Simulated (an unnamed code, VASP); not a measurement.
**Two plane-wave programs on GeCN2**

The input INCAR:

```
PREC     = Accurate       # precision mode
ENCUT    = 520            # plane-wave cutoff, eV
EDIFF    = 1E-7           # SCF threshold, eV
ISMEAR   = 0              # smearing method
SIGMA    = 0.05           # smearing width, eV
LREAL    = False          # projectors in reciprocal space
LASPH    = True           # aspherical terms in the spheres
NELM     = 100            # most SCF steps
ALGO     = Normal         # electronic algorithm
ISIF     = 2              # what is computed and relaxed
LWAVE    = False          # write WAVECAR
LCHARG   = True           # write CHGCAR
LELF     = True           # ELF
LVHAR    = True         
NBANDS   = 22             # bands
```

File KPOINTS:

```
Automatic mesh
0
Gamma
  12 12 12
```

POSCAR

```
GeCN2
1.0
    1.6948988150      0.9785502871      5.0194627566
   -1.6948988150      0.9785502871      5.0194627566
    0.0000000000     -1.9571005742      5.0194627566
Ge C N
1 1 2
Direct
    0.0000000000      0.0000000000      0.0000000000
    0.5000000000      0.5000000000      0.5000000000
    0.4155196828      0.4155196828      0.4155196828
    0.5844803172      0.5844803172      0.5844803172
```

Input for the unnamed code:

```yaml
crystal:
  lattice:
    - [1.694898815, 0.9785502871, 5.0194627566]
    - [-1.694898815, 0.9785502871, 5.0194627566]
    - [0.0, -1.9571005742, 5.0194627566]
  atoms:
    - { symbol: Ge, position: [0.0, 0.0, 0.0] }
    - { symbol: C, position: [0.5, 0.5, 0.5] }
    - { symbol: "N", position: [0.4155196828, 0.4155196828, 0.4155196828] }
    - { symbol: "N", position: [0.5844803172, 0.5844803172, 0.5844803172] }
basis:
  ecutwfc: 420
kpoints:
  mp_grid: { grid: [12, 12, 12] }
hamiltonian:
  xc: lda
scf:
  occupations: { method: gaussian, width: 0.05 }
output:
  forces: true
  stress: true
  eigenvalues: true
```

Alike in both runs: task single point; functional LDA; k mesh 12 × 12 × 12; occupations gaussian, width 0.05 eV; no spin polarisation.

|  | VASP | unnamed code |
| --- | --- | --- |
| version | VASP 6.6.1 | unnamed code |
| potentials or method | VASP PAW LDA potentials, release 64 (Ge_d, C, N) | scalar-relativistic, plane waves, PAW |
| plane-wave cutoff (eV) | 520 | 420 |
| valence electrons in the cell | 28 | 28 |

VASP gave:

* gap on the k mesh at the Fermi level (eV): 0.98
* least direct gap on the mesh (eV): 1.25
* pressure (GPa): -7.8
* traceless stress, the component that is largest in VASP (GPa): -16.88
* rms of the force components (eV/Å): 1.018

**Question.** Which values does the unnamed code return?

**Answer.** gap on the k mesh at the Fermi level (eV): 1.01; least direct gap on the mesh (eV): 1.26; pressure (GPa): -8.2; traceless stress, the component that is largest in VASP (GPa): -17.71; rms of the force components (eV/Å): 1.072.

LDA's correlation is that of Perdew and Zunger in VASP and of Perdew and Wang (1992) in the unnamed code. Atom by atom the forces differ by 0.054 eV/Å (rms over components).
